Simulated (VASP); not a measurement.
Here is a VASP 6.6.1 calculation.

Contents of INCAR:

```
SYSTEM = CoGe3
  ALGO = Normal
  EDIFF = 1E-6
  EDIFFG = -0.01
  ENCUT = 600
  GGA = PE
  IBRION = 2
  ISIF = 3
  ISMEAR = 0
  ISPIN = 2
  KPAR = 4
  LASPH = .True.
  LCHARG = .False.
  LMAXMIX = 4
  LORBIT = 11
  LREAL = .False.
  LWAVE = .False.
  MAGMOM = 0 0 0 0 0 0 2 -2
  NELM = 150
  NSW = 80
  PREC = Accurate
  SIGMA = 0.1
```

File KPOINTS:

```
k-points
0
Gamma
  10 10 5
  0 0 0
```

Contents of POSCAR:

```
CoGe3
1.0
    3.9922210234      0.0000000000      0.0000000000
    0.0000000000      3.9922210234      0.0000000000
    0.0000000000      0.0000000000      7.9844420468
Ge Co
6 2
Direct
    0.0000000000      0.5000000000      0.2500000000
    0.5000000000      1.0000000000      0.2500000000
    0.5000000000      0.5000000000      0.0000000000
    0.0000000000      0.5000000000      0.7500000000
    0.5000000000      1.0000000000      0.7500000000
    0.5000000000      0.5000000000      0.5000000000
    1.0000000000      1.0000000000      1.0000000000
    1.0000000000      1.0000000000      0.5000000000
```

Potentials or basis: VASP PAW PBE potentials, release 64 (Ge_d, Co).

Command:

```console
$ cat potpaw_PBE.64/Ge_d/POTCAR potpaw_PBE.64/Co/POTCAR > POTCAR
$ mpirun -np 4 vasp_std > vasp.out
```

Question: Estimate the relaxed volume.

Answer: 16.20 Å³/atom.

Question: Predict the relaxed cell.

Answer: a = 3.925 Å, b = 3.925 Å, c = 8.409 Å, α = 90.00°, β = 90.00°, γ = 90.00°.

Step by step:
```csv
step,energy change (eV),largest force (eV/Å),pressure (GPa),volume (Å³)
1,0.0000,0.0000,1.39,127.25
2,-0.0111,0.0000,-0.04,129.81
3,-0.0104,0.0000,-0.46,130.22
4,-0.0110,0.0000,-0.38,129.90
5,-0.0136,0.0000,0.11,129.18
6,-0.0141,0.0000,0.42,128.72
7,-0.0164,0.0000,0.35,128.81
8,-0.0222,0.0000,0.27,129.06
9,-0.0277,0.0000,0.05,129.50
10,-0.0279,0.0000,-0.04,129.58
```

Caveat: the antiferromagnetic order is the one typed at the start, and another may lie lower.

Timing: the PBE cell relaxation behind this (8 atoms in its input) took 21 min on 4 MPI ranks of Intel Xeon 6975P-C (Granite Rapids). The host was shared with other jobs, which can slow a run.
